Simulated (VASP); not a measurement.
# PbS2 (R-3m) in VASP: further runs, part 2 of 2

VASP 6.6.1. The steps go on from the part before.

## (3) Single point, PBEsol

Input file INCAR:

```
PREC = Accurate ; ENCUT = 500
EDIFF = 1E-6 ; ISMEAR = -1
SIGMA = 0.02 ; LREAL = False
LASPH = True ; NELM = 120
ALGO = Normal ; ISIF = 2
LWAVE = False ; LCHARG = True
GGA = PS ; LELF = True
LVHAR = True ; NBANDS = 20
GGA_COMPAT = False
```

Input file KPOINTS:

```
Automatic mesh
0
Gamma
  2 2 2
```

Input file POSCAR:

```
PbS2
1.0
    1.9098773987      1.1026682303      5.8973836042
   -1.9098773987      1.1026682303      5.8973836042
    0.0000000000     -2.2053364605      5.8973836042
Pb S
1 2
Direct
    0.0000000000      0.0000000000      0.0000000000
    0.2472450479      0.2472450479      0.2472450479
    0.7527549521      0.7527549521      0.7527549521
```

Potentials or basis: VASP PAW PBE potentials, release 64 (Pb_d, S).

Started as:

```console
cat potpaw_PBE.64/Pb_d/POTCAR potpaw_PBE.64/S/POTCAR > POTCAR
mpirun -np 1 vasp_std > vasp.out
```

OUTCAR:

```text
PREC = Accurate
   ENCUT = 500
   EDIFF = 1E-6
   ISMEAR = -1
   LREAL = False
   LASPH = True
   NELM = 120
   ISIF = 2
   GGA = PS

 ion  position               nearest neighbor table
   1  0.000  0.000  0.000-   3 2.68   2 2.68   3 2.68   3 2.68   2 2.68   2 2.68
   2  0.247  0.247  0.247-   1 2.68   1 2.68   1 2.68
   3  0.753  0.753  0.753-   1 2.68   1 2.68   1 2.68

  LATTYP: Found a trigonal (rhomboedric) cell.
 ALAT       =     6.2962403289
 COS(alpha) =     0.8159743413

  Lattice vectors:

 A1 = (   1.9098773987,   1.1026682303,   5.8973836042)
 A2 = (  -1.9098773987,   1.1026682303,   5.8973836042)
 A3 = (   0.0000000000,  -2.2053364605,   5.8973836042)

Analysis of symmetry for initial positions (statically):
=====================================================================
 Subroutine PRICEL returns:
 Original cell was already a primitive cell.

 Routine SETGRP: Setting up the symmetry group for a
 trigonal (rhombohedral) supercell.

 Subroutine GETGRP returns: Found 12 space group operations
 (whereof 12 operations were pure point group operations)
 out of a pool of 12 trial point group operations.

The static configuration has the point symmetry D_3d.

Analysis of symmetry for dynamics (positions and initial velocities):
=====================================================================
 Subroutine PRICEL returns:
 Original cell was already a primitive cell.

 Routine SETGRP: Setting up the symmetry group for a
 trigonal (rhombohedral) supercell.

 Subroutine GETGRP returns: Found 12 space group operations
 (whereof 12 operations were pure point group operations)
 out of a pool of 12 trial point group operations.

The dynamic configuration has the point symmetry D_3d.

 Subroutine INISYM returns: Found 12 space group operations
 (whereof 12 operations are pure point group operations),
 and found     1 'primitive' translations

----------------------------------------------------------------------------------------

                                     Primitive cell

  volume of cell :      74.5180

  direct lattice vectors                    reciprocal lattice vectors
     1.909877399  1.102668230  5.897383604     0.261796909  0.151148516  0.056522240
    -1.909877399  1.102668230  5.897383604    -0.261796909  0.151148516  0.056522240
     0.000000000 -2.205336460  5.897383604     0.000000000 -0.302297032  0.056522240

  length of vectors
     6.296240329  6.296240329  6.296240329     0.307535785  0.307535785  0.307535785

  position of ions in fractional coordinates (direct lattice)
     0.000000000  0.000000000  0.000000000
     0.247245048  0.247245048  0.247245048
     0.752754952  0.752754952  0.752754952

  ion indices of the primitive-cell ions
   primitive index   ion index
                 1           1
                 2           2
                 3           3

----------------------------------------------------------------------------------------

 KPOINTS: Automatic mesh

Automatic generation of k-mesh.
 Grid dimensions read from file:
 generate k-points for:    2    2    2

 Generating k-lattice:

  Cartesian coordinates                     Fractional coordinates (reciprocal lattice)
     0.130898455  0.075574258  0.028261120     0.500000000  0.000000000  0.000000000
    -0.130898455  0.075574258  0.028261120     0.000000000  0.500000000  0.000000000
     0.000000000 -0.151148516  0.028261120     0.000000000  0.000000000  0.500000000

  Length of vectors
     0.153767893  0.153767893  0.153767893

  Shift w.r.t. Gamma in fractional coordinates (k-lattice)
     0.000000000  0.000000000  0.000000000

 Subroutine IBZKPT returns following result:
 ===========================================

 Found      4 irreducible k-points:

 Following reciprocal coordinates:
            Coordinates               Weight
  0.000000  0.000000  0.000000      1.000000
  0.500000  0.000000  0.000000      3.000000
  0.500000  0.500000  0.000000      3.000000
  0.500000  0.500000  0.500000      1.000000
   k-points           NKPTS =      4   k-points in BZ     NKDIM =      4   number of bands    NBANDS=     20
   number of dos      NEDOS =    301   number of ions     NIONS =      3
   total plane-waves  NPLWV = 110592
   dimension x,y,z NGX =    48 NGY =   48 NGZ =   48
   dimension x,y,z NGXF=    96 NGYF=   96 NGZF=   96
   ions per type =               1   2
   NGX,Y,Z   is equivalent  to a cutoff of  12.67, 12.67, 12.67 a.u.
   NGXF,Y,Z  is equivalent  to a cutoff of  25.35, 25.35, 25.35 a.u.
 SYSTEM =  unknown system
   PREC   = accura    normal or accurate (medium, high low for compatibility)
   ISTART =      0    job   : 0-new  1-cont  2-samecut
   ICHARG =      2    charge: 1-file 2-atom 10-const
   ISPIN  =      1    spin polarized calculation?
   LNONCOLLINEAR =      F non collinear calculations
   LSORBIT =      F    spin-orbit coupling
   LASPH  =      T    aspherical Exc in radial PAW
   ENCUT  =  500.0 eV  36.75 Ry    6.06 a.u.  11.48 11.48 11.48*2*pi/ulx,y,z
   NELM   =    120;   NELMIN=  2; NELMDL= -5     # of ELM steps
   EDIFF  = 0.1E-05   stopping-criterion for ELM
   LREAL  =      F    real-space projection
   EDIFFG = 0.1E-04   stopping-criterion for IOM
   NSW    =      0    number of steps for IOM
   IBRION =     -1    ionic relax: 0-MD 1-quasi-New 2-CG
   NFREE  =      0    steps in history (QN), initial steepest desc. (CG)
   ISIF   =      2    stress and relaxation
   ISYM   =      2    0-nonsym 1-usesym 2-fastsym
   POTIM  = 0.5000    time-step for ionic-motion
   TEBEG  =    0.0;   TEEND  =   0.0 temperature during run
   PSTRESS=    0.0 pullay stress
   NELECT =      26.0000    total number of electrons
   NUPDOWN=      -1.0000    fix difference up-down
   EMIN   =  10.00;   EMAX   =-10.00  energy-range for DOS
   EFERMI =   0.00;   METHOD = LEGACY
   ISMEAR =    -1;   SIGMA  =   0.02  broadening in eV -4-tet -1-fermi 0-gaus
   EFERMI_NEDOS =   21; number of points for ismear=-14 and -15
   IALGO  =     38    algorithm
   IMIX   =      4    mixing-type and parameters
     AMIX     =   0.40;   BMIX     =  1.00
     AMIX_MAG =   1.60;   BMIX_MAG =  1.00
  volume/ion in A,a.u.               =      24.84       167.62
  Fermi-wavevector in a.u.,A,eV,Ry     =   1.152512  2.177933 18.072413  1.328285
  Thomas-Fermi vector in A             =   2.289163
   LORBIT       =      0    0 simple, 1 ext, 2 COOP (PROOUT), +10 PAW based schemes
   GGA     = PS    functional components
   LHFCALC =     F    Hartree Fock is set to
   AEXX    =    0.0000 exact exchange contribution
   IVDW    =     0    specifies the selected vdW correction
   LEPSILON=     F    determine dielectric tensor
   LRPA    =     F    only Hartree local field effects (RPA)
 non-spin polarized calculation
  energy-cutoff  :      500.00
  volume of cell :       74.52
 maximum number of plane-waves:      1888
 NGX is ok and might be reduce to    48

 number of electron      25.9999998 magnetization

 Free energy of the ion-electron system (eV)
  ---------------------------------------------------
  ext. energy  EPLUGINS =         0.00000000
  ---------------------------------------------------
  free energy    TOTEN  =       -11.25138270 eV

  energy without entropy =      -11.25113332  energy(sigma->0) =      -11.25125801

 E-fermi :   4.0421     XC(G=0):  -9.5134

 val. band max:        3.9146072770   @ k =   0.0000   0.0000   0.0000
 cond. band min:       4.1796847760   @ k =   0.5000   0.5000   0.0000
 fundamental gap:      0.2650774990
 Fermi energy:         4.0420762944

 k-point     1 :       0.0000    0.0000    0.0000
  band No.  band energies     occupation
      1     -12.2992      2.00000
      2     -12.2992      2.00000
      3     -12.2830      2.00000
      4     -12.1994      2.00000
      5     -12.1994      2.00000
      6      -9.5474      2.00000
[... 12 lines left out ...]
     19      13.0830      0.00000
     20      13.0830      0.00000

 k-point     2 :       0.5000    0.0000    0.0000
  band No.  band energies     occupation
      1     -12.5438      2.00000
      2     -12.2716      2.00000
      3     -12.2649      2.00000
      4     -12.1656      2.00000
      5     -12.1144      2.00000
      6      -7.5386      2.00000
[... 12 lines left out ...]
     19      13.2320      0.00000
     20      14.4298      0.00000

 k-point     3 :       0.5000    0.5000    0.0000
  band No.  band energies     occupation
      1     -12.5430      2.00000
      2     -12.2713      2.00000
      3     -12.2645      2.00000
      4     -12.1650      2.00000
      5     -12.1143      2.00000
      6      -7.6476      2.00000
[... 12 lines left out ...]
     19      13.5386      0.00000
     20      15.7974      0.00000

 k-point     4 :       0.5000    0.5000    0.5000
  band No.  band energies     occupation
      1     -12.2990      2.00000
      2     -12.2990      2.00000
      3     -12.2828      2.00000
      4     -12.1994      2.00000
      5     -12.1994      2.00000
      6      -9.3457      2.00000
[... 12 lines left out ...]
     19      13.5481      0.00000
     20      13.5940      0.00000

------------------------ aborting loop because EDIFF is reached ----------------------------------------

  FORCE on cell =-STRESS in cart. coord.  units (eV):
  Direction    XX          YY          ZZ          XY          YZ          ZX
  --------------------------------------------------------------------------------------
  -------------------------------------------------------------------------------------
  Total        4.3744926      4.3744926     -2.2791735      0.0000000     -0.0000000      0.0000000
  in kB       94.0540043     94.0540043    -49.0034877      0.0000000     -0.0000000      0.0000000
  external PRESSURE =      46.3681736 kB  Pullay stress =       0.0000000 kB

 VOLUME and BASIS-vectors are now :
 -----------------------------------------------------------------------------
  energy-cutoff  :      500.00
  volume of cell :       74.52
      direct lattice vectors                 reciprocal lattice vectors
     1.909877399  1.102668230  5.897383604     0.261796909  0.151148516  0.056522240
    -1.909877399  1.102668230  5.897383604    -0.261796909  0.151148516  0.056522240
     0.000000000 -2.205336460  5.897383604     0.000000000 -0.302297032  0.056522240

 POSITION                                       TOTAL-FORCE (eV/Angst)
 -----------------------------------------------------------------------------------
      0.00000      0.00000      0.00000        -0.000000      0.000000     -0.000000
      0.00000      0.00000      4.37430         0.000000     -0.000000     -0.279483
      0.00000      0.00000     13.31785         0.000000      0.000000      0.279483
 -----------------------------------------------------------------------------------
    total drift:                               -0.000000     -0.000000      0.000000

  FREE ENERGIE OF THE ION-ELECTRON SYSTEM (eV)
  ---------------------------------------------------
  free  energy   TOTEN  =       -11.2513826987 eV

  energy  without entropy=      -11.2511333158  energy(sigma->0) =      -11.25125801
```

OSZICAR:

```text
N       E                     dE             d eps       ncg     rms          rms(c)
DAV:   1     0.233308732099E+03    0.23331E+03   -0.11953E+04   160   0.127E+03
DAV:   2     0.972340258713E+01   -0.22359E+03   -0.21689E+03   172   0.330E+02
DAV:   3    -0.110599239362E+02   -0.20783E+02   -0.20353E+02   208   0.113E+02
DAV:   4    -0.117757425250E+02   -0.71582E+00   -0.71474E+00   196   0.218E+01
DAV:   5    -0.118071918721E+02   -0.31449E-01   -0.31445E-01   236   0.461E+00    0.675E+00
DAV:   6    -0.112619965436E+02    0.54520E+00   -0.15920E+00   236   0.126E+01    0.468E+00
DAV:   7    -0.112491056079E+02    0.12891E-01   -0.16578E-01   180   0.231E+00    0.216E+00
DAV:   8    -0.112509656129E+02   -0.18600E-02   -0.27698E-02   224   0.139E+00    0.388E-01
DAV:   9    -0.112512269862E+02   -0.26137E-03   -0.31571E-03   184   0.460E-01    0.111E-01
DAV:  10    -0.112513002299E+02   -0.73244E-04   -0.64040E-04   208   0.144E-01    0.499E-02
DAV:  11    -0.112513626526E+02   -0.62423E-04   -0.83381E-05   188   0.597E-02    0.205E-02
DAV:  12    -0.112513772466E+02   -0.14594E-04   -0.12658E-05   200   0.269E-02    0.700E-03
DAV:  13    -0.112513825873E+02   -0.53407E-05   -0.83812E-06   184   0.204E-02    0.264E-03
DAV:  14    -0.112513826987E+02   -0.11138E-06   -0.16578E-07   136   0.269E-03
   1 F= -.11251383E+02 E0= -.11251258E+02  d E =-.249383E-03
```

stdout:

```text
POSCAR found type information on POSCAR PbS
 POSCAR found :  2 types and       3 ions
 scaLAPACK will be used
 -----------------------------------------------------------------------------
|                                                                             |
|                                                                             |
|     You enforced a specific xc type in the INCAR file but a different       |
|     I HOPE YOU KNOW WHAT YOU ARE DOING!                                     |
|                                                                             |
 -----------------------------------------------------------------------------

 LDA part: xc-table for (Slater+PW92), standard interpolation
 POSCAR, INCAR and KPOINTS ok, starting setup
 FFT: planning ... GRIDC
 FFT: planning ... GRID_SOFT
 FFT: planning ... GRID
 WAVECAR not read
 entering main loop
```

Run time: 26 s. Hardware: 1 thread of Intel Xeon 8481C, shared host; peak memory 0.31 GiB.

Results:

- Free energy: -11.2514 eV
- Pressure: 4.6 GPa
- Largest force: 0.279 eV/Å
- Band gap on the k mesh: 0.27 eV (least direct gap 0.31 eV)

Forces in eV/Å, atoms in the order of the input:
```
Pb   0.000  0.000  0.000
S    0.000  0.000 -0.279
S    0.000  0.000  0.279
```

Levels at points of the mesh, in eV from the valence-band top:
```
           k point  band 9  band 10  band 11  band 12  band 13  band 14  band 15  band 16  band 17  band 18
(0.00, 0.00, 0.00)   -0.60    -0.60    -0.23    -0.23     0.00     0.43     3.26     5.06     5.06     9.00
(0.50, 0.00, 0.00)   -3.89    -2.38    -2.10    -1.23    -0.51     1.09     4.44     6.50     6.62     7.39
(0.50, 0.50, 0.00)   -4.33    -2.33    -1.74    -0.07    -0.05     0.27     3.95     5.79     5.98     6.45
(0.50, 0.50, 0.50)   -1.84    -0.80    -0.80    -0.03    -0.03     1.97     3.46     5.25     5.25     8.25
```

Caveat: the k points lie up to 0.97 Å⁻¹ apart, too coarse for converged energies, forces and pressures; the PAW data sets were made with another functional, which shifts forces and pressure a little; spin-orbit coupling is left out, which moves the levels of the heavy elements.
